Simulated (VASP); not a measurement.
# CsH (Fm-3m) in VASP: further runs

CsH is run at these levels: LDA; tasks: single point, relaxation of cell and atoms.

Everything below comes from runs of VASP 6.6.1. Logs are shortened: lines on timing, memory, paths and dates and some standing lists are left out, and cuts for length are marked.

### 1 The cell of the first run

It takes space group Fm-3m (No. 225, cubic). Conventional cell: a = 6.101 Å, b = 6.101 Å, c = 6.101 Å, α = 90.00°, β = 90.00°, γ = 90.00°. Cs (site symmetry m-3m) has 6 H at 3.05 Å within 4.0 Å. Within 4.0 Å of H (site symmetry m-3m) lie 6 Cs at 3.05 Å.

### 2 Single point, LDA

The input, INCAR:

```
SYSTEM = CsH
ALGO = Normal
EDIFF = 1E-6
ENCUT = 500
GGA = CA
GGA_COMPAT = .FALSE.
ISIF = 2
ISMEAR = -1
LASPH = .TRUE.
LCHARG = .FALSE.
LREAL = .FALSE.
LWAVE = .FALSE.
NBANDS = 12
NELM = 120
PREC = Accurate
SIGMA = 0.02
```

The input, KPOINTS:

```
k-points
0
G
  6 6 6
  0 0 0
```

The input, POSCAR:

```
CsH
1.0
    0.0000000000      3.0503039927      3.0503039927
    3.0503039927      0.0000000000      3.0503039927
    3.0503039927      3.0503039927      0.0000000000
Cs H
1 1
Direct
    0.0000000000      0.0000000000      0.0000000000
    0.5000000000      0.5000000000      0.5000000000
```

Potentials or basis: VASP PAW LDA potentials, release 64 (Cs_sv, H).

Command:

```bash
cat potpaw_LDA.64/Cs_sv/POTCAR potpaw_LDA.64/H/POTCAR > POTCAR
mpirun -np 1 vasp_std > vasp.out
```

OUTCAR:

```text
SYSTEM = CsH
   EDIFF = 1E-6
   ENCUT = 500
   GGA = CA
   ISIF = 2
   ISMEAR = -1
   LASPH = .TRUE.
   LREAL = .FALSE.
   NELM = 120
   PREC = Accurate

 ion  position               nearest neighbor table
   1  0.000  0.000  0.000-
   2  0.500  0.500  0.500-

  LATTYP: Found a face centered cubic cell.
 ALAT       =     6.1006079854

  Lattice vectors:

 A1 = (   0.0000000000,   3.0503039927,   3.0503039927)
 A2 = (   3.0503039927,   0.0000000000,   3.0503039927)
 A3 = (   3.0503039927,   3.0503039927,   0.0000000000)

Analysis of symmetry for initial positions (statically):
=====================================================================
 Subroutine PRICEL returns:
 Original cell was already a primitive cell.

 Routine SETGRP: Setting up the symmetry group for a
 face centered cubic supercell.

 Subroutine GETGRP returns: Found 48 space group operations
 (whereof 48 operations were pure point group operations)
 out of a pool of 48 trial point group operations.

The static configuration has the point symmetry O_h .

Analysis of symmetry for dynamics (positions and initial velocities):
=====================================================================
 Subroutine PRICEL returns:
 Original cell was already a primitive cell.

 Routine SETGRP: Setting up the symmetry group for a
 face centered cubic supercell.

 Subroutine GETGRP returns: Found 48 space group operations
 (whereof 48 operations were pure point group operations)
 out of a pool of 48 trial point group operations.

The dynamic configuration has the point symmetry O_h .

 Subroutine INISYM returns: Found 48 space group operations
 (whereof 48 operations are pure point group operations),
 and found     1 'primitive' translations

----------------------------------------------------------------------------------------

                                     Primitive cell

  volume of cell :      56.7622

  direct lattice vectors                    reciprocal lattice vectors
     0.000000000  3.050303993  3.050303993    -0.163918089  0.163918089  0.163918089
     3.050303993  0.000000000  3.050303993     0.163918089 -0.163918089  0.163918089
     3.050303993  3.050303993  0.000000000     0.163918089  0.163918089 -0.163918089

  length of vectors
     4.313781276  4.313781276  4.313781276     0.283914458  0.283914458  0.283914458

  position of ions in fractional coordinates (direct lattice)
     0.000000000  0.000000000  0.000000000
     0.500000000  0.500000000  0.500000000

  ion indices of the primitive-cell ions
   primitive index   ion index
                 1           1
                 2           2

----------------------------------------------------------------------------------------

 KPOINTS: k-points

Automatic generation of k-mesh.
 Grid dimensions read from file:
 generate k-points for:    6    6    6

 Generating k-lattice:

  Cartesian coordinates                     Fractional coordinates (reciprocal lattice)
    -0.027319681  0.027319681  0.027319681     0.166666667  0.000000000  0.000000000
     0.027319681 -0.027319681  0.027319681     0.000000000  0.166666667  0.000000000
     0.027319681  0.027319681 -0.027319681     0.000000000  0.000000000  0.166666667

  Length of vectors
     0.047319076  0.047319076  0.047319076

  Shift w.r.t. Gamma in fractional coordinates (k-lattice)
     0.000000000  0.000000000  0.000000000

 Subroutine IBZKPT returns following result:
 ===========================================

 Found     16 irreducible k-points:

 Following reciprocal coordinates:
            Coordinates               Weight
  0.000000  0.000000  0.000000      1.000000
  0.166667  0.000000  0.000000      8.000000
  0.333333  0.000000  0.000000      8.000000
  0.500000  0.000000  0.000000      4.000000
  0.166667  0.166667  0.000000      6.000000
  0.333333  0.166667  0.000000     24.000000
[... 8 lines left out ...]
 -0.333333  0.333333  0.166667     24.000000
 -0.333333  0.500000  0.166667     12.000000
   k-points           NKPTS =     16   k-points in BZ     NKDIM =     16   number of bands    NBANDS=     12
   number of dos      NEDOS =    301   number of ions     NIONS =      2
   total plane-waves  NPLWV =  32768
   dimension x,y,z NGX =    32 NGY =   32 NGZ =   32
   dimension x,y,z NGXF=    64 NGYF=   64 NGZF=   64
   ions per type =               1   1
   NGX,Y,Z   is equivalent  to a cutoff of  12.33, 12.33, 12.33 a.u.
   NGXF,Y,Z  is equivalent  to a cutoff of  24.66, 24.66, 24.66 a.u.
 SYSTEM =  CsH
   PREC   = accura    normal or accurate (medium, high low for compatibility)
   ISTART =      0    job   : 0-new  1-cont  2-samecut
   ICHARG =      2    charge: 1-file 2-atom 10-const
   ISPIN  =      1    spin polarized calculation?
   LNONCOLLINEAR =      F non collinear calculations
   LSORBIT =      F    spin-orbit coupling
   LASPH  =      T    aspherical Exc in radial PAW
   ENCUT  =  500.0 eV  36.75 Ry    6.06 a.u.   7.87  7.87  7.87*2*pi/ulx,y,z
   NELM   =    120;   NELMIN=  2; NELMDL= -5     # of ELM steps
   EDIFF  = 0.1E-05   stopping-criterion for ELM
   LREAL  =      F    real-space projection
   EDIFFG = 0.1E-04   stopping-criterion for IOM
   NSW    =      0    number of steps for IOM
   IBRION =     -1    ionic relax: 0-MD 1-quasi-New 2-CG
   NFREE  =      0    steps in history (QN), initial steepest desc. (CG)
   ISIF   =      2    stress and relaxation
   ISYM   =      2    0-nonsym 1-usesym 2-fastsym
   POTIM  = 0.5000    time-step for ionic-motion
   TEBEG  =    0.0;   TEEND  =   0.0 temperature during run
   PSTRESS=    0.0 pullay stress
   NELECT =      10.0000    total number of electrons
   NUPDOWN=      -1.0000    fix difference up-down
   EMIN   =  10.00;   EMAX   =-10.00  energy-range for DOS
   EFERMI =   0.00;   METHOD = LEGACY
   ISMEAR =    -1;   SIGMA  =   0.02  broadening in eV -4-tet -1-fermi 0-gaus
   EFERMI_NEDOS =   21; number of points for ismear=-14 and -15
   IALGO  =     38    algorithm
   IMIX   =      4    mixing-type and parameters
     AMIX     =   0.40;   BMIX     =  1.00
     AMIX_MAG =   1.60;   BMIX_MAG =  1.00
  volume/ion in A,a.u.               =      28.38       191.53
  Fermi-wavevector in a.u.,A,eV,Ry     =   0.917744  1.734285 11.459570  0.842255
  Thomas-Fermi vector in A             =   2.042748
   LORBIT       =      0    0 simple, 1 ext, 2 COOP (PROOUT), +10 PAW based schemes
   GGA     = CA    functional components
   LHFCALC =     F    Hartree Fock is set to
   AEXX    =    0.0000 exact exchange contribution
   IVDW    =     0    specifies the selected vdW correction
   LEPSILON=     F    determine dielectric tensor
   LRPA    =     F    only Hartree local field effects (RPA)
 non-spin polarized calculation
  energy-cutoff  :      500.00
  volume of cell :       56.76
 maximum number of plane-waves:      1459
   NGX = 15   NGY = 15   NGZ = 15

 number of electron      10.0000001 magnetization

 Free energy of the ion-electron system (eV)
  ---------------------------------------------------
  ext. energy  EPLUGINS =         0.00000000
  ---------------------------------------------------
  free energy    TOTEN  =        -4.92305870 eV

  energy without entropy =       -4.92305870  energy(sigma->0) =       -4.92305870

 E-fermi :   1.1661     XC(G=0):  -8.0181

 val. band max:        0.7500442794   @ k =   0.5000   0.0000   0.0000
 cond. band min:       2.4758717835   @ k =   0.5000   0.0000   0.0000
 fundamental gap:      1.7258275041
 Fermi energy:         1.1660949300

 k-point     1 :       0.0000    0.0000    0.0000
  band No.  band energies     occupation
      1     -20.8200      2.00000
      2      -7.0994      2.00000
      3      -7.0994      2.00000
      4      -7.0994      2.00000
      5      -1.4273      2.00000
      6       5.6783      0.00000
      7       5.6783      0.00000
      8       5.6783      0.00000
      9       6.8664      0.00000
     10       7.7549      0.00000
     11       7.7549      0.00000
     12       9.3387      0.00000

 k-point     2 :       0.1667    0.0000    0.0000
  band No.  band energies     occupation
      1     -20.7867      2.00000
      2      -7.4682      2.00000
      3      -7.1346      2.00000
      4      -7.1346      2.00000
      5      -0.8977      2.00000
      6       4.7896      0.00000
      7       5.8558      0.00000
      8       5.8558      0.00000
      9       6.5266      0.00000
     10       7.2620      0.00000
     11       7.2620      0.00000
     12      10.6388      0.00000

 k-point     3 :       0.3333    0.0000    0.0000
  band No.  band energies     occupation
      1     -20.7188      2.00000
      2      -8.0860      2.00000
      3      -7.2029      2.00000
      4      -7.2029      2.00000
      5       0.1233      2.00000
      6       3.2815      0.00000
      7       5.4739      0.00000
      8       5.4739      0.00000
      9       7.0992      0.00000
     10       8.1046      0.00000
     11       8.1046      0.00000
     12      12.9815      0.00000
[... 166 lines left out ...]
 k-point    15 :      -0.3333    0.3333    0.1667
  band No.  band energies     occupation
      1     -20.6514      2.00000
      2      -8.0484      2.00000
      3      -7.7107      2.00000
      4      -7.4275      2.00000
      5      -0.0745      2.00000
      6       3.9144      0.00000
      7       4.8482      0.00000
      8       6.1901      0.00000
      9       8.4129      0.00000
     10       8.7318      0.00000
     11      10.3261      0.00000
     12      10.5893      0.00000

 k-point    16 :      -0.3333    0.5000    0.1667
  band No.  band energies     occupation
      1     -20.6406      2.00000
      2      -8.0131      2.00000
      3      -7.6843      2.00000
      4      -7.5642      2.00000
      5      -0.4644      2.00000
      6       3.9380      0.00000
      7       5.4951      0.00000
      8       6.3198      0.00000
      9       9.4793      0.00000
     10       9.7202      0.00000
     11      10.0321      0.00000
     12      10.2578      0.00000

------------------------ aborting loop because EDIFF is reached ----------------------------------------

  FORCE on cell =-STRESS in cart. coord.  units (eV):
  Direction    XX          YY          ZZ          XY          YZ          ZX
  --------------------------------------------------------------------------------------
  -------------------------------------------------------------------------------------
  Total        0.0092434      0.0092434      0.0092434      0.0000000      0.0000000      0.0000000
  in kB        0.2609053      0.2609053      0.2609053      0.0000000      0.0000000      0.0000000
  external PRESSURE =       0.2609053 kB  Pullay stress =       0.0000000 kB

 VOLUME and BASIS-vectors are now :
 -----------------------------------------------------------------------------
  energy-cutoff  :      500.00
  volume of cell :       56.76
      direct lattice vectors                 reciprocal lattice vectors
     0.000000000  3.050303993  3.050303993    -0.163918089  0.163918089  0.163918089
     3.050303993  0.000000000  3.050303993     0.163918089 -0.163918089  0.163918089
     3.050303993  3.050303993  0.000000000     0.163918089  0.163918089 -0.163918089

 POSITION                                       TOTAL-FORCE (eV/Angst)
 -----------------------------------------------------------------------------------
      0.00000      0.00000      0.00000        -0.000000     -0.000000     -0.000000
      3.05030      3.05030      3.05030         0.000000      0.000000      0.000000
 -----------------------------------------------------------------------------------
    total drift:                                0.000000     -0.000000     -0.000000

  FREE ENERGIE OF THE ION-ELECTRON SYSTEM (eV)
  ---------------------------------------------------
  free  energy   TOTEN  =        -4.9230586992 eV

  energy  without entropy=       -4.9230586992  energy(sigma->0) =       -4.92305870
```

Run time: 9.3 s. Hardware: 1 thread of Intel Xeon 8481C, shared host; peak memory 0.15 GiB.

What came out:

```yaml
Free_energy: -4.9231 eV
Pressure: 0.0 GPa
Band_gap_on_the_k_mesh: 1.73 eV
```

Caveat: spin-orbit coupling is left out, which moves the levels of the heavy elements. A k mesh can miss the band edges.

### 3 Single point, LDA

This run uses another cell than the first one, of 21.84 Å³/atom.

The input, INCAR:

```
SYSTEM = CsH
PREC = Accurate
ENCUT = 500
EDIFF = 1E-6
ISMEAR = -1
SIGMA = 0.02
LREAL = .FALSE.
LASPH = .TRUE.
NELM = 120
ALGO = Normal
ISIF = 2
LWAVE = .FALSE.
LCHARG = .FALSE.
GGA = CA
NBANDS = 12
GGA_COMPAT = .FALSE.
```

The input, KPOINTS:

```
Automatic mesh
0
G
  6 6 6
  0 0 0
```

The input, POSCAR:

```
CsH
1.0
    0.0000000000      2.7950995344      2.7950995344
    2.7950995344      0.0000000000      2.7950995344
    2.7950995344      2.7950995344      0.0000000000
Cs H
1 1
Direct
    0.0000000000      0.0000000000      0.0000000000
    0.5000000000      0.5000000000      0.5000000000
```

Potentials or basis: VASP PAW LDA potentials, release 64 (Cs_sv, H).

Command:

```bash
cat potpaw_LDA.64/Cs_sv/POTCAR potpaw_LDA.64/H/POTCAR > POTCAR
mpirun -np 1 vasp_std > vasp.out
```

OUTCAR:

```text
SYSTEM = CsH
   PREC = Accurate
   ENCUT = 500
   EDIFF = 1E-6
   ISMEAR = -1
   LREAL = .FALSE.
   LASPH = .TRUE.
   NELM = 120
   ISIF = 2
   GGA = CA

 ion  position               nearest neighbor table
   1  0.000  0.000  0.000-
   2  0.500  0.500  0.500-

  LATTYP: Found a face centered cubic cell.
 ALAT       =     5.5901990688

  Lattice vectors:

 A1 = (   0.0000000000,   2.7950995344,   2.7950995344)
 A2 = (   2.7950995344,   0.0000000000,   2.7950995344)
 A3 = (   2.7950995344,   2.7950995344,   0.0000000000)

Analysis of symmetry for initial positions (statically):
=====================================================================
 Subroutine PRICEL returns:
 Original cell was already a primitive cell.

 Routine SETGRP: Setting up the symmetry group for a
 face centered cubic supercell.

 Subroutine GETGRP returns: Found 48 space group operations
 (whereof 48 operations were pure point group operations)
 out of a pool of 48 trial point group operations.

The static configuration has the point symmetry O_h .

[... 163 lines left out ...]
      2      -5.2964      2.00000
      3      -5.2964      2.00000
      4      -5.2964      2.00000
      5      -0.2188      2.00000
      6       7.2133      0.00000
      7       7.2133      0.00000
      8       7.2133      0.00000
      9       9.6276      0.00000
     10       9.9221      0.00000
     11       9.9221      0.00000
     12      11.0927      0.00000
[... 211 lines left out ...]
 k-point    16 :      -0.3333    0.5000    0.1667
  band No.  band energies     occupation
      1     -19.1363      2.00000
      2      -7.0436      2.00000
      3      -6.4334      2.00000
      4      -6.2425      2.00000
      5       0.5450      2.00000
      6       5.2515      0.00000
      7       7.7962      0.00000
      8       8.3651      0.00000
      9      12.4956      0.00000
     10      12.7250      0.00000
     11      12.9643      0.00000
     12      13.4165      0.00000

------------------------ aborting loop because EDIFF is reached ----------------------------------------

  FORCE on cell =-STRESS in cart. coord.  units (eV):
  Direction    XX          YY          ZZ          XY          YZ          ZX
  --------------------------------------------------------------------------------------
  -------------------------------------------------------------------------------------
  Total        1.4413398      1.4413398      1.4413398      0.0000000      0.0000000     -0.0000000
  in kB       52.8755798     52.8755798     52.8755798      0.0000000      0.0000000     -0.0000000
  external PRESSURE =      52.8755798 kB  Pullay stress =       0.0000000 kB

 VOLUME and BASIS-vectors are now :
 -----------------------------------------------------------------------------
  energy-cutoff  :      500.00
  volume of cell :       43.67
      direct lattice vectors                 reciprocal lattice vectors
     0.000000000  2.795099534  2.795099534    -0.178884506  0.178884506  0.178884506
     2.795099534  0.000000000  2.795099534     0.178884506 -0.178884506  0.178884506
     2.795099534  2.795099534  0.000000000     0.178884506  0.178884506 -0.178884506

 POSITION                                       TOTAL-FORCE (eV/Angst)
 -----------------------------------------------------------------------------------
      0.00000      0.00000      0.00000        -0.000000      0.000000      0.000000
      2.79510      2.79510      2.79510         0.000000     -0.000000     -0.000000
 -----------------------------------------------------------------------------------
    total drift:                               -0.000000      0.000000      0.000000

  FREE ENERGIE OF THE ION-ELECTRON SYSTEM (eV)
  ---------------------------------------------------
  free  energy   TOTEN  =        -4.7409829374 eV

  energy  without entropy=       -4.7409829373  energy(sigma->0) =       -4.74098294
```

OSZICAR:

```text
N       E                     dE             d eps       ncg     rms          rms(c)
DAV:   1     0.424331604182E+02    0.42433E+02   -0.44372E+03   384   0.711E+02
DAV:   2    -0.261949767136E+01   -0.45053E+02   -0.41505E+02   480   0.120E+02
DAV:   3    -0.569483753376E+01   -0.30753E+01   -0.30666E+01   496   0.312E+01
DAV:   4    -0.571470823616E+01   -0.19871E-01   -0.19869E-01   440   0.273E+00
DAV:   5    -0.571476013945E+01   -0.51903E-04   -0.51903E-04   484   0.153E-01    0.403E+00
DAV:   6    -0.493016321940E+01    0.78460E+00   -0.53868E-01   436   0.379E+00    0.176E+00
DAV:   7    -0.473840777047E+01    0.19176E+00   -0.61378E-01   440   0.330E+00    0.571E-01
DAV:   8    -0.474538184324E+01   -0.69741E-02   -0.55767E-02   412   0.124E+00    0.256E-01
DAV:   9    -0.474104489596E+01    0.43369E-02   -0.94780E-03   420   0.502E-01    0.464E-02
DAV:  10    -0.474102873695E+01    0.16159E-04   -0.97169E-04   436   0.149E-01    0.359E-02
DAV:  11    -0.474098221237E+01    0.46525E-04   -0.11691E-04   424   0.479E-02    0.417E-03
DAV:  12    -0.474098286892E+01   -0.65655E-06   -0.10779E-05   448   0.162E-02    0.129E-03
DAV:  13    -0.474098293736E+01   -0.68442E-07   -0.16164E-07   244   0.239E-03
   1 F= -.47409829E+01 E0= -.47409829E+01  d E =-.121605E-10
```

Run time: 8.9 s. Hardware: 1 thread of Intel Xeon (Emerald Rapids), shared host; peak memory 0.15 GiB.

Results:

```
Free energy            : -4.7410 eV
Pressure               : 5.3 GPa
Band gap on the k mesh : 1.14 eV
```

Caveat: the cell stands under pressure; spin-orbit coupling is left out, which moves the levels of the heavy elements. A k mesh can miss the band edges.

(Part 1 of 2 ends here.)
